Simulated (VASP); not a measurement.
# MoWSe3S (an interface model) in VASP: single point with PBEsol

Aim: the single point of MoWSe3S (an interface model) with PBEsol.

Program: VASP 6.6.1. These are calculated values, not measurements. Logs are shortened: lines on timing, memory, paths and dates and some standing lists are left out, and cuts for length are marked.

## (1) The cell of the first run

The cell holds layers of an interface, 6 atoms: a = 3.268 Å, b = 3.268 Å, c = 24.760 Å, α = 90.00°, β = 90.00°, γ = 120.00°.

## (2) Single point, PBEsol

The input, INCAR:

```
  PREC = Accurate
  ENCUT = 400
  EDIFF = 1E-6
  ISMEAR = 0
  SIGMA = 0.04
  LREAL = F
  LASPH = T
  NELM = 120
  ALGO = Normal
  ISIF = 2
  LWAVE = F
  LCHARG = F
  LDIPOL = T
  IDIPOL = 3
  DIPOL = 0.5 0.5 0.501
  GGA = PS
  NBANDS = 35
  GGA_COMPAT = F
  NELMDL = -8
```

The input, KPOINTS:

```
Automatic mesh
0
Gamma
  12 12 1
```

The input, POSCAR:

```
MoWSe3S
1.0
    3.2676534584      0.0000000000      0.0000000000
   -1.6338267292      2.8298709058      0.0000000000
    0.0000000000      0.0000000000     24.7600000000
Se W S Mo
3 1 1 1
Direct
    0.6666666667      0.3333333333      0.3039046904
    0.6666666667      0.3333333333      0.4393027109
    0.3333333333      0.6666666667      0.6962891353
    0.3333333333      0.6666666667      0.3715773326
    0.3333333333      0.6666666667      0.5673147420
    0.6666666667      0.3333333333      0.6284773016
```

Potentials or basis: VASP PAW PBE potentials, release 64 (Se, W_sv, S, Mo_sv).

Run with:

```bash
cat potpaw_PBE.64/Se/POTCAR potpaw_PBE.64/W_sv/POTCAR potpaw_PBE.64/S/POTCAR potpaw_PBE.64/Mo_sv/POTCAR > POTCAR
mpirun -np 1 vasp_std > vasp.out
```

OUTCAR:

```text
PREC = Accurate
   ENCUT = 400
   EDIFF = 1E-6
   ISMEAR = 0
   LREAL = F
   LASPH = T
   NELM = 120
   ISIF = 2
   GGA = PS
   NELMDL = -8

 ion  position               nearest neighbor table
   1  0.667  0.333  0.304-   4 2.52   4 2.52   4 2.52
   2  0.667  0.333  0.439-   4 2.52   4 2.52   4 2.52
   3  0.333  0.667  0.696-   6 2.53   6 2.53   6 2.53
   4  0.333  0.667  0.372-   1 2.52   1 2.52   1 2.52   2 2.52   2 2.52   2 2.52
   5  0.333  0.667  0.567-   6 2.42   6 2.42   6 2.42
   6  0.667  0.333  0.628-   5 2.42   5 2.42   5 2.42   3 2.53   3 2.53   3 2.53

  LATTYP: Found a hexagonal cell.
 ALAT       =     3.2676534584
 C/A-ratio  =     7.5773028919

  Lattice vectors:

 A1 = (   3.2676534584,   0.0000000000,   0.0000000000)
 A2 = (  -1.6338267292,   2.8298709058,   0.0000000000)
 A3 = (   0.0000000000,   0.0000000000,  24.7600000000)

Analysis of symmetry for initial positions (statically):
=====================================================================
 Subroutine PRICEL returns:
 Original cell was already a primitive cell.

 Routine SETGRP: Setting up the symmetry group for a
 hexagonal supercell.

 Subroutine GETGRP returns: Found  6 space group operations
 (whereof  6 operations were pure point group operations)
 out of a pool of 24 trial point group operations.

The static configuration has the point symmetry C_3v.

Analysis of symmetry for dynamics (positions and initial velocities):
=====================================================================
 Subroutine PRICEL returns:
 Original cell was already a primitive cell.

 Routine SETGRP: Setting up the symmetry group for a
 hexagonal supercell.

 Subroutine GETGRP returns: Found  6 space group operations
 (whereof  6 operations were pure point group operations)
 out of a pool of 24 trial point group operations.

The dynamic configuration has the point symmetry C_3v.

 Subroutine INISYM returns: Found  6 space group operations
 (whereof  6 operations are pure point group operations),
 and found     1 'primitive' translations

----------------------------------------------------------------------------------------

                                     Primitive cell

  volume of cell :     228.9566

  direct lattice vectors                    reciprocal lattice vectors
     3.267653458  0.000000000  0.000000000     0.306030004  0.176686505  0.000000000
    -1.633826729  2.829870906  0.000000000     0.000000000  0.353373010  0.000000000
     0.000000000  0.000000000 24.760000000     0.000000000  0.000000000  0.040387722

  length of vectors
     3.267653458  3.267653458 24.760000000     0.353373010  0.353373010  0.040387722

  position of ions in fractional coordinates (direct lattice)
     0.666666667  0.333333333  0.303904690
     0.666666667  0.333333333  0.439302711
     0.333333333  0.666666667  0.696289135
     0.333333333  0.666666667  0.371577333
     0.333333333  0.666666667  0.567314742
     0.666666667  0.333333333  0.628477302

  ion indices of the primitive-cell ions
   primitive index   ion index
                 1           1
                 2           2
                 3           3
                 4           4
                 5           5
                 6           6

----------------------------------------------------------------------------------------

 KPOINTS: Automatic mesh

Automatic generation of k-mesh.
 Grid dimensions read from file:
 generate k-points for:   12   12    1

 Generating k-lattice:

  Cartesian coordinates                     Fractional coordinates (reciprocal lattice)
     0.025502500  0.014723875  0.000000000     0.083333333 -0.000000000  0.000000000
     0.000000000  0.029447751  0.000000000     0.000000000  0.083333333  0.000000000
     0.000000000  0.000000000  0.040387722     0.000000000  0.000000000  1.000000000

  Length of vectors
     0.029447751  0.029447751  0.040387722

  Shift w.r.t. Gamma in fractional coordinates (k-lattice)
     0.000000000  0.000000000  0.000000000

 Subroutine IBZKPT returns following result:
 ===========================================

 Found     19 irreducible k-points:

 Following reciprocal coordinates:
            Coordinates               Weight
  0.000000  0.000000  0.000000      1.000000
  0.083333  0.000000  0.000000      6.000000
  0.166667  0.000000  0.000000      6.000000
  0.250000 -0.000000  0.000000      6.000000
  0.333333  0.000000  0.000000      6.000000
  0.416667  0.000000  0.000000      6.000000
[... 11 lines left out ...]
  0.333333  0.250000  0.000000     12.000000
  0.333333  0.333333  0.000000      2.000000
   k-points           NKPTS =     19   k-points in BZ     NKDIM =     19   number of bands    NBANDS=     35
   number of dos      NEDOS =    301   number of ions     NIONS =      6
   total plane-waves  NPLWV =  93312
   dimension x,y,z NGX =    24 NGY =   24 NGZ =  162
   dimension x,y,z NGXF=    48 NGYF=   48 NGZF=  324
   ions per type =               3   1   1   1
   NGX,Y,Z   is equivalent  to a cutoff of  12.21, 12.21, 10.88 a.u.
   NGXF,Y,Z  is equivalent  to a cutoff of  24.42, 24.42, 21.75 a.u.
 SYSTEM =  unknown system
   PREC   = accura    normal or accurate (medium, high low for compatibility)
   ISTART =      0    job   : 0-new  1-cont  2-samecut
   ICHARG =      2    charge: 1-file 2-atom 10-const
   ISPIN  =      1    spin polarized calculation?
   LNONCOLLINEAR =      F non collinear calculations
   LSORBIT =      F    spin-orbit coupling
   LASPH  =      T    aspherical Exc in radial PAW
   ENCUT  =  400.0 eV  29.40 Ry    5.42 a.u.   5.33  5.33 40.38*2*pi/ulx,y,z
   NELM   =    120;   NELMIN=  2; NELMDL= -8     # of ELM steps
   EDIFF  = 0.1E-05   stopping-criterion for ELM
   LREAL  =      F    real-space projection
   EDIFFG = 0.1E-04   stopping-criterion for IOM
   NSW    =      0    number of steps for IOM
   IBRION =     -1    ionic relax: 0-MD 1-quasi-New 2-CG
   NFREE  =      0    steps in history (QN), initial steepest desc. (CG)
   ISIF   =      2    stress and relaxation
   ISYM   =      2    0-nonsym 1-usesym 2-fastsym
   POTIM  = 0.5000    time-step for ionic-motion
   TEBEG  =    0.0;   TEEND  =   0.0 temperature during run
   PSTRESS=    0.0 pullay stress
   NELECT =      52.0000    total number of electrons
   NUPDOWN=      -1.0000    fix difference up-down
   EMIN   =  10.00;   EMAX   =-10.00  energy-range for DOS
   EFERMI =   0.00;   METHOD = LEGACY
   ISMEAR =     0;   SIGMA  =   0.04  broadening in eV -4-tet -1-fermi 0-gaus
   EFERMI_NEDOS =   21; number of points for ismear=-14 and -15
   IALGO  =     38    algorithm
   IMIX   =      4    mixing-type and parameters
     AMIX     =   0.40;   BMIX     =  1.00
     AMIX_MAG =   1.60;   BMIX_MAG =  1.00
  volume/ion in A,a.u.               =      38.16       257.51
  Fermi-wavevector in a.u.,A,eV,Ry     =   0.998830  1.887515 13.574004  0.997661
  Thomas-Fermi vector in A             =   2.131080
   LORBIT       =      0    0 simple, 1 ext, 2 COOP (PROOUT), +10 PAW based schemes
   GGA     = PS    functional components
   LHFCALC =     F    Hartree Fock is set to
   AEXX    =    0.0000 exact exchange contribution
   IVDW    =     0    specifies the selected vdW correction
   LEPSILON=     F    determine dielectric tensor
   LRPA    =     F    only Hartree local field effects (RPA)
 non-spin polarized calculation
 Gauss-broadening in eV      SIGMA  =   0.04
  energy-cutoff  :      400.00
  volume of cell :      228.96
 maximum number of plane-waves:      4221
 NGX is ok and might be reduce to    24
   NGX = 11   NGY = 11   NGZ = 81

 number of electron      52.0000000 magnetization

 dipolmoment           0.000000      0.000000     -0.028923 electrons x Angstroem

 Free energy of the ion-electron system (eV)
  ---------------------------------------------------
  ext. energy  EPLUGINS =         0.00000000
  ---------------------------------------------------
  free energy    TOTEN  =       -45.71735222 eV

  energy without entropy =      -45.71735222  energy(sigma->0) =      -45.71735222

 E-fermi :   1.3573     XC(G=0):  -6.0281

 val. band max:        0.9533869697   @ k =   0.3333   0.3333   0.0000
 cond. band min:       1.6204652186   @ k =   0.3333   0.3333   0.0000
 fundamental gap:      0.6670782489
 Fermi energy:         1.3572754621

 k-point     1 :       0.0000    0.0000    0.0000
  band No.  band energies     occupation
      1     -72.9830      2.00000
      2     -60.5770      2.00000
      3     -37.2489      2.00000
      4     -37.0953      2.00000
      5     -37.0952      2.00000
      6     -34.7510      2.00000
[... 27 lines left out ...]
     34       4.2125      0.00000
     35       5.0756      0.00000

 k-point     2 :       0.0833    0.0000    0.0000
  band No.  band energies     occupation
      1     -72.9822      2.00000
      2     -60.5752      2.00000
      3     -37.2456      2.00000
      4     -37.1124      2.00000
      5     -37.0992      2.00000
      6     -34.7469      2.00000
[... 27 lines left out ...]
     34       4.2130      0.00000
     35       5.2671      0.00000

 k-point     3 :       0.1667    0.0000    0.0000
  band No.  band energies     occupation
      1     -72.9801      2.00000
      2     -60.5702      2.00000
      3     -37.2366      2.00000
      4     -37.1591      2.00000
      5     -37.1102      2.00000
      6     -34.7361      2.00000
[... 27 lines left out ...]
     34       4.6275      0.00000
     35       5.6770      0.00000
[... 533 lines left out ...]
 k-point    18 :       0.3333    0.2500    0.0000
  band No.  band energies     occupation
      1     -72.9704      2.00000
      2     -60.5475      2.00000
      3     -37.3032      2.00000
      4     -37.2275      2.00000
      5     -37.1951      2.00000
      6     -34.8206      2.00000
[... 27 lines left out ...]
     34       5.8309      0.00000
     35       6.6292      0.00000

 k-point    19 :       0.3333    0.3333    0.0000
  band No.  band energies     occupation
      1     -72.9700      2.00000
      2     -60.5466      2.00000
      3     -37.2835      2.00000
      4     -37.2577      2.00000
      5     -37.1934      2.00000
      6     -34.7998      2.00000
[... 27 lines left out ...]
     34       6.0178      0.00000
     35       6.7749      0.00000

------------------------ aborting loop because EDIFF is reached ----------------------------------------

 vacuum level on the upper side and lower side of the slab       (xc-potential included)        -0.391         0.150

  FORCE on cell =-STRESS in cart. coord.  units (eV):
  Direction    XX          YY          ZZ          XY          YZ          ZX
  --------------------------------------------------------------------------------------
  -------------------------------------------------------------------------------------
  Total       -1.7055710     -1.7055710     -0.3481817      0.0000000     -0.0000000      0.0000000
  in kB      -11.9351294    -11.9351294     -2.4364825      0.0000000     -0.0000000      0.0000000
  external PRESSURE =      -8.7689138 kB  Pullay stress =       0.0000000 kB

 VOLUME and BASIS-vectors are now :
 -----------------------------------------------------------------------------
  energy-cutoff  :      400.00
  volume of cell :      228.96
      direct lattice vectors                 reciprocal lattice vectors
     3.267653458  0.000000000  0.000000000     0.306030004  0.176686505  0.000000000
    -1.633826729  2.829870906  0.000000000     0.000000000  0.353373010  0.000000000
     0.000000000  0.000000000 24.760000000     0.000000000  0.000000000  0.040387722

 POSITION                                       TOTAL-FORCE (eV/Angst)
 -----------------------------------------------------------------------------------
      1.63383      0.94329      7.52468         0.000000      0.000000     -0.025978
      1.63383      0.94329     10.87714        -0.000000     -0.000000      0.032772
     -0.00000      1.88658     17.24012        -0.000000     -0.000000     -0.051665
     -0.00000      1.88658      9.20025         0.000000     -0.000000     -0.010164
     -0.00000      1.88658     14.04671        -0.000000     -0.000000      0.157673
      1.63383      0.94329     15.56110        -0.000000      0.000000     -0.102637
 -----------------------------------------------------------------------------------
    total drift:                                0.000000      0.000000      0.000398

  FREE ENERGIE OF THE ION-ELECTRON SYSTEM (eV)
  ---------------------------------------------------
  free  energy   TOTEN  =       -45.7173522160 eV

  energy  without entropy=      -45.7173522160  energy(sigma->0) =      -45.71735222

 vacuum level on the upper side and lower side of the slab         5.453         6.005
```

Run time: 6.3 min. Hardware: 1 thread of Intel Xeon 8481C, shared host; peak memory 0.35 GiB.

What came out:

| Property | Result |
| --- | --- |
| Free energy | -45.7174 eV |
| Largest force | 0.158 eV/Å |
| Band gap on the k mesh | 0.67 eV |

Forces on the atoms (eV/Å):
```
Se   0.000  0.000 -0.026
Se   0.000  0.000  0.033
Se   0.000  0.000 -0.052
W    0.000  0.000 -0.010
S    0.000  0.000  0.158
Mo   0.000  0.000 -0.103
```

Caveat: the PAW data sets were made with another functional, which shifts forces and pressure a little; spin-orbit coupling is left out, which moves the levels of the heavy elements.
